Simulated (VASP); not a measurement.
# Cd4Se (P4/nbm) in VASP: single point with PBE

Aim: the single point of Cd4Se with PBE.

All numbers are computed with VASP 6.6.1; they aren't measurements. Logs are shortened: lines on timing, memory, paths and dates and some standing lists are left out, and cuts for length are marked.

### 1 The cell of the first run

The structure is tetragonal, space group P4/nbm (No. 125). Conventional cell: a = 6.145 Å, b = 6.145 Å, c = 6.595 Å, α = 90.00°, β = 90.00°, γ = 90.00°. Within 3.8 Å of Cd (site symmetry m) lie 8 Cd at 2.91 to 3.36 Å and 2 Se at 3.02 Å. Within 4.0 Å of Se (site symmetry 422) lie 8 Cd at 3.02 Å.

### 2 Single point, PBE

Input file INCAR:

```
SYSTEM = Cd4Se
ALGO     = Normal         ! electronic algorithm
EDIFF    = 1E-6           ! SCF threshold, eV
ENCUT    = 500            ! plane-wave cutoff, eV
GGA      = PE             ! functional
GGA_COMPAT= .FALSE.      
ISIF     = 2              ! what is computed and relaxed
ISMEAR   = 0              ! smearing method
LASPH    = .TRUE.         ! aspherical terms in the spheres
LCHARG   = .TRUE.         ! write CHGCAR
LELF     = .TRUE.         ! ELF
LREAL    = .FALSE.        ! projectors in reciprocal space
LVHAR    = .TRUE.       
LWAVE    = .FALSE.        ! write WAVECAR
NBANDS   = 65             ! bands
NELM     = 120            ! most SCF steps
PREC     = Accurate       ! precision mode
SIGMA    = 0.1            ! smearing width, eV
```

Input file KPOINTS:

```
k-points
0
G
  4 4 4
  0 0 0
```

Input file POSCAR:

```
Cd4Se
1.0
    6.1454259777      0.0000000000      0.0000000000
    0.0000000000      6.1454259777      0.0000000000
    0.0000000000      0.0000000000      6.5947494936
Cd Se
8 2
Direct
    0.3324913267      0.8324913267      0.7013684584
    0.1675086733      0.3324913267      0.7013684584
    0.6675086733      0.1675086733      0.7013684584
    0.8324913267      0.6675086733      0.7013684584
    0.6675086733      0.8324913267      0.2986315416
    0.8324913267      0.3324913267      0.2986315416
    0.1675086733      0.6675086733      0.2986315416
    0.3324913267      0.1675086733      0.2986315416
    0.0000000000      0.0000000000      0.0000000000
    0.5000000000      0.5000000000      0.0000000000
```

Potentials or basis: VASP PAW PBE potentials, release 64 (Cd, Se).

Started as:

```sh
$ cat potpaw_PBE.64/Cd/POTCAR potpaw_PBE.64/Se/POTCAR > POTCAR
$ mpirun -np 1 vasp_std > vasp.out
```

OUTCAR:

```text
SYSTEM = Cd4Se
   EDIFF = 1E-6
   ENCUT = 500
   GGA = PE
   ISIF = 2
   ISMEAR = 0
   LASPH = .TRUE.
   LREAL = .FALSE.
   NELM = 120
   PREC = Accurate

 ion  position               nearest neighbor table
   1  0.332  0.832  0.701-   3 2.91   7 3.02   9 3.02  10 3.02   4 3.24   2 3.24   2 3.24   4 3.24
                             5 3.36   8 3.36
   2  0.168  0.332  0.701-   4 2.91   8 3.02   9 3.02  10 3.02   1 3.24   3 3.24   1 3.24   3 3.24
                             7 3.36   6 3.36
   3  0.668  0.168  0.701-   1 2.91   6 3.02   9 3.02  10 3.02   4 3.24   2 3.24   4 3.24   2 3.24
                             5 3.36   8 3.36
   4  0.832  0.668  0.701-   2 2.91   5 3.02   9 3.02  10 3.02   3 3.24   1 3.24   3 3.24   1 3.24
                             6 3.36   7 3.36
   5  0.668  0.832  0.299-   8 2.91   4 3.02   9 3.02  10 3.02   7 3.24   6 3.24   6 3.24   7 3.24
                             1 3.36   3 3.36
   6  0.832  0.332  0.299-   7 2.91   3 3.02   9 3.02  10 3.02   5 3.24   8 3.24   5 3.24   8 3.24
                             4 3.36   2 3.36
   7  0.168  0.668  0.299-   6 2.91   1 3.02   9 3.02  10 3.02   5 3.24   8 3.24   8 3.24   5 3.24
                             4 3.36   2 3.36
   8  0.332  0.168  0.299-   5 2.91   2 3.02   9 3.02  10 3.02   6 3.24   7 3.24   7 3.24   6 3.24
                             3 3.36   1 3.36
   9  0.000  0.000  0.000-   1 3.02   2 3.02   3 3.02   4 3.02   5 3.02   6 3.02   7 3.02   8 3.02

  10  0.500  0.500  0.000-   1 3.02   2 3.02   3 3.02   4 3.02   5 3.02   6 3.02   7 3.02   8 3.02

  LATTYP: Found a simple tetragonal cell.
 ALAT       =     6.1454259777
 C/A-ratio  =     1.0731151132

  Lattice vectors:

 A1 = (   6.1454259777,   0.0000000000,   0.0000000000)
 A2 = (   0.0000000000,   6.1454259777,   0.0000000000)
 A3 = (   0.0000000000,   0.0000000000,   6.5947494936)

Analysis of symmetry for initial positions (statically):
=====================================================================
 Subroutine PRICEL returns:
 Original cell was already a primitive cell.

 Routine SETGRP: Setting up the symmetry group for a
 simple tetragonal supercell.

 Subroutine GETGRP returns: Found 16 space group operations
 (whereof  8 operations were pure point group operations)
 out of a pool of 16 trial point group operations.

The static configuration has the point symmetry D_4 .
 The point group associated with its full space group is D_4h.

Analysis of symmetry for dynamics (positions and initial velocities):
=====================================================================
 Subroutine PRICEL returns:
 Original cell was already a primitive cell.

 Routine SETGRP: Setting up the symmetry group for a
 simple tetragonal supercell.

 Subroutine GETGRP returns: Found 16 space group operations
 (whereof  8 operations were pure point group operations)
 out of a pool of 16 trial point group operations.

The dynamic configuration has the point symmetry D_4 .
 The point group associated with its full space group is D_4h.

 Subroutine INISYM returns: Found 16 space group operations
 (whereof  8 operations are pure point group operations),
 and found     1 'primitive' translations

----------------------------------------------------------------------------------------

                                     Primitive cell

  volume of cell :     249.0590

  direct lattice vectors                    reciprocal lattice vectors
     6.145425978  0.000000000  0.000000000     0.162722650  0.000000000  0.000000000
     0.000000000  6.145425978  0.000000000     0.000000000  0.162722650  0.000000000
     0.000000000  0.000000000  6.594749494     0.000000000  0.000000000  0.151635783

  length of vectors
     6.145425978  6.145425978  6.594749494     0.162722650  0.162722650  0.151635783

  position of ions in fractional coordinates (direct lattice)
     0.332491327  0.832491327  0.701368458
     0.167508673  0.332491327  0.701368458
     0.667508673  0.167508673  0.701368458
     0.832491327  0.667508673  0.701368458
     0.667508673  0.832491327  0.298631542
     0.832491327  0.332491327  0.298631542
     0.167508673  0.667508673  0.298631542
     0.332491327  0.167508673  0.298631542
     0.000000000  0.000000000  0.000000000
     0.500000000  0.500000000  0.000000000

  ion indices of the primitive-cell ions
   primitive index   ion index
                 1           1
                 2           2
                 3           3
                 4           4
                 5           5
                 6           6
                 7           7
                 8           8
                 9           9
                10          10

----------------------------------------------------------------------------------------

 KPOINTS: k-points

Automatic generation of k-mesh.
 Grid dimensions read from file:
 generate k-points for:    4    4    4

 Generating k-lattice:

  Cartesian coordinates                     Fractional coordinates (reciprocal lattice)
     0.040680662  0.000000000  0.000000000     0.250000000  0.000000000  0.000000000
     0.000000000  0.040680662  0.000000000     0.000000000  0.250000000  0.000000000
     0.000000000  0.000000000  0.037908946     0.000000000  0.000000000  0.250000000

  Length of vectors
     0.040680662  0.040680662  0.037908946

  Shift w.r.t. Gamma in fractional coordinates (k-lattice)
     0.000000000  0.000000000  0.000000000

 Subroutine IBZKPT returns following result:
 ===========================================

 Found     18 irreducible k-points:

 Following reciprocal coordinates:
            Coordinates               Weight
  0.000000  0.000000  0.000000      1.000000
  0.250000  0.000000  0.000000      4.000000
  0.500000  0.000000  0.000000      2.000000
  0.250000  0.250000  0.000000      4.000000
  0.500000  0.250000  0.000000      4.000000
  0.500000  0.500000  0.000000      1.000000
[... 10 lines left out ...]
  0.500000  0.250000  0.500000      4.000000
  0.500000  0.500000  0.500000      1.000000
   k-points           NKPTS =     18   k-points in BZ     NKDIM =     18   number of bands    NBANDS=     65
   number of dos      NEDOS =    301   number of ions     NIONS =     10
   total plane-waves  NPLWV = 110592
   dimension x,y,z NGX =    48 NGY =   48 NGZ =   48
   dimension x,y,z NGXF=    96 NGYF=   96 NGZF=   96
   ions per type =               8   2
   NGX,Y,Z   is equivalent  to a cutoff of  12.98, 12.98, 12.10 a.u.
   NGXF,Y,Z  is equivalent  to a cutoff of  25.97, 25.97, 24.20 a.u.
 SYSTEM =  Cd4Se
   PREC   = accura    normal or accurate (medium, high low for compatibility)
   ISTART =      0    job   : 0-new  1-cont  2-samecut
   ICHARG =      2    charge: 1-file 2-atom 10-const
   ISPIN  =      1    spin polarized calculation?
   LNONCOLLINEAR =      F non collinear calculations
   LSORBIT =      F    spin-orbit coupling
   LASPH  =      T    aspherical Exc in radial PAW
   ENCUT  =  500.0 eV  36.75 Ry    6.06 a.u.  11.20 11.20 12.02*2*pi/ulx,y,z
   NELM   =    120;   NELMIN=  2; NELMDL= -5     # of ELM steps
   EDIFF  = 0.1E-05   stopping-criterion for ELM
   LREAL  =      F    real-space projection
   EDIFFG = 0.1E-04   stopping-criterion for IOM
   NSW    =      0    number of steps for IOM
   IBRION =     -1    ionic relax: 0-MD 1-quasi-New 2-CG
   NFREE  =      0    steps in history (QN), initial steepest desc. (CG)
   ISIF   =      2    stress and relaxation
   ISYM   =      2    0-nonsym 1-usesym 2-fastsym
   POTIM  = 0.5000    time-step for ionic-motion
   TEBEG  =    0.0;   TEEND  =   0.0 temperature during run
   PSTRESS=    0.0 pullay stress
   NELECT =     108.0000    total number of electrons
   NUPDOWN=      -1.0000    fix difference up-down
   EMIN   =  10.00;   EMAX   =-10.00  energy-range for DOS
   EFERMI =   0.00;   METHOD = LEGACY
   ISMEAR =     0;   SIGMA  =   0.10  broadening in eV -4-tet -1-fermi 0-gaus
   EFERMI_NEDOS =   21; number of points for ismear=-14 and -15
   IALGO  =     38    algorithm
   IMIX   =      4    mixing-type and parameters
     AMIX     =   0.40;   BMIX     =  1.00
     AMIX_MAG =   1.60;   BMIX_MAG =  1.00
  volume/ion in A,a.u.               =      24.91       168.07
  Fermi-wavevector in a.u.,A,eV,Ry     =   1.239126  2.341608 20.890823  1.535432
  Thomas-Fermi vector in A             =   2.373622
   LORBIT       =      0    0 simple, 1 ext, 2 COOP (PROOUT), +10 PAW based schemes
   GGA     = PE    functional components
   LHFCALC =     F    Hartree Fock is set to
   AEXX    =    0.0000 exact exchange contribution
   IVDW    =     0    specifies the selected vdW correction
   LEPSILON=     F    determine dielectric tensor
   LRPA    =     F    only Hartree local field effects (RPA)
 non-spin polarized calculation
 Gauss-broadening in eV      SIGMA  =   0.10
  energy-cutoff  :      500.00
  volume of cell :      249.06
 maximum number of plane-waves:      6352
 NGX is ok and might be reduce to    48

 number of electron     107.9999967 magnetization

 Free energy of the ion-electron system (eV)
  ---------------------------------------------------
  ext. energy  EPLUGINS =         0.00000000
  ---------------------------------------------------
  free energy    TOTEN  =       -13.83096937 eV

  energy without entropy =      -13.81602001  energy(sigma->0) =      -13.82349469

 E-fermi :   2.3263     XC(G=0): -10.0477

 val. band max:        2.2595260255   @ k =   0.5000   0.2500   0.2500
 cond. band min:       2.3270245277   @ k =   0.0000   0.0000   0.0000
 fundamental gap:      0.0674985022
 Fermi energy:         2.3262599176

 k-point     1 :       0.0000    0.0000    0.0000
  band No.  band energies     occupation
      1     -10.9098      2.00000
      2     -10.6242      2.00000
      3      -6.9902      2.00000
      4      -6.8645      2.00000
      5      -6.8331      2.00000
      6      -6.7798      2.00000
[... 1213 lines left out ...]
     64       6.7041      0.00000
     65       6.9163      0.00000

------------------------ aborting loop because EDIFF is reached ----------------------------------------

  FORCE on cell =-STRESS in cart. coord.  units (eV):
  Direction    XX          YY          ZZ          XY          YZ          ZX
  --------------------------------------------------------------------------------------
  -------------------------------------------------------------------------------------
  Total       -0.7868812     -0.7868812      1.2241002      0.0000000     -0.0000000      0.0000000
  in kB       -5.0619454     -5.0619454      7.8745415      0.0000000     -0.0000000      0.0000000
  external PRESSURE =      -0.7497831 kB  Pullay stress =       0.0000000 kB

 VOLUME and BASIS-vectors are now :
 -----------------------------------------------------------------------------
  energy-cutoff  :      500.00
  volume of cell :      249.06
      direct lattice vectors                 reciprocal lattice vectors
     6.145425978  0.000000000  0.000000000     0.162722650  0.000000000  0.000000000
     0.000000000  6.145425978  0.000000000     0.000000000  0.162722650  0.000000000
     0.000000000  0.000000000  6.594749494     0.000000000  0.000000000  0.151635783

 POSITION                                       TOTAL-FORCE (eV/Angst)
 -----------------------------------------------------------------------------------
      2.04330      5.11601      4.62535        -0.076438     -0.076438      0.078189
      1.02941      2.04330      4.62535         0.076438     -0.076438      0.078189
      4.10213      1.02941      4.62535         0.076438      0.076438      0.078189
      5.11601      4.10213      4.62535        -0.076438      0.076438      0.078189
      4.10213      5.11601      1.96940         0.076438     -0.076438     -0.078189
      5.11601      2.04330      1.96940        -0.076438     -0.076438     -0.078189
      1.02941      4.10213      1.96940         0.076438      0.076438     -0.078189
      2.04330      1.02941      1.96940        -0.076438      0.076438     -0.078189
      0.00000      0.00000      0.00000        -0.000000     -0.000000     -0.000000
      3.07271      3.07271      0.00000        -0.000000     -0.000000     -0.000000
 -----------------------------------------------------------------------------------
    total drift:                                0.000000      0.000000     -0.000000

  FREE ENERGIE OF THE ION-ELECTRON SYSTEM (eV)
  ---------------------------------------------------
  free  energy   TOTEN  =       -13.8309693729 eV

  energy  without entropy=      -13.8160200052  energy(sigma->0) =      -13.82349469
```

Run time: 4 min. Hardware: 1 thread of Oxide Virtual Turin-like, shared host; peak memory 0.4 GiB.

Results:

```
Free energy            : -13.8310 eV
Pressure               : -0.1 GPa
Largest force          : 0.133 eV/Å
Band gap on the k mesh : zero (bands 54 and 55 overlap by 0.43 eV)
```

Forces on the atoms (eV/Å):
```
Cd  -0.076 -0.076  0.078
Cd   0.076 -0.076  0.078
Cd   0.076  0.076  0.078
Cd  -0.076  0.076  0.078
Cd   0.076 -0.076 -0.078
Cd  -0.076 -0.076 -0.078
Cd   0.076  0.076 -0.078
Cd  -0.076  0.076 -0.078
Se   0.000  0.000  0.000
Se   0.000  0.000  0.000
```

Levels at points of the mesh, in eV from the Fermi level:
| k point | band 50 | band 51 | band 52 | band 53 | band 54 | band 55 | band 56 | band 57 | band 58 | band 59 |
| --- | --- | --- | --- | --- | --- | --- | --- | --- | --- | --- |
| (0.00, 0.00, 0.00) | -2.28 | -1.07 | -1.07 | -0.33 | -0.10 | 0.00 | 0.01 | 0.01 | 0.65 | 0.95 |
| (0.50, 0.00, 0.00) | -2.90 | -0.75 | -0.75 | -0.36 | -0.36 | -0.07 | -0.07 | 0.95 | 0.95 | 2.15 |
| (0.50, 0.50, 0.00) | -2.66 | -2.23 | -2.23 | -1.97 | -1.97 | 2.56 | 2.56 | 2.57 | 2.57 | 2.64 |
| (0.00, 0.00, 0.50) | -2.66 | -2.38 | -2.13 | -2.13 | -1.53 | 1.52 | 1.92 | 1.92 | 2.09 | 2.29 |
| (0.50, 0.00, 0.50) | -2.59 | -1.59 | -1.59 | -0.46 | -0.46 | 0.34 | 0.34 | 1.74 | 1.74 | 2.95 |
| (0.50, 0.50, 0.50) | -1.88 | -0.74 | -0.74 | -0.69 | -0.69 | 0.59 | 0.59 | 2.67 | 2.67 | 3.53 |

Caveat: semilocal functionals underestimate gaps, and a narrow one can read as zero.

The gap in the log of VASP goes by the Fermi energy; the results here count the filled bands.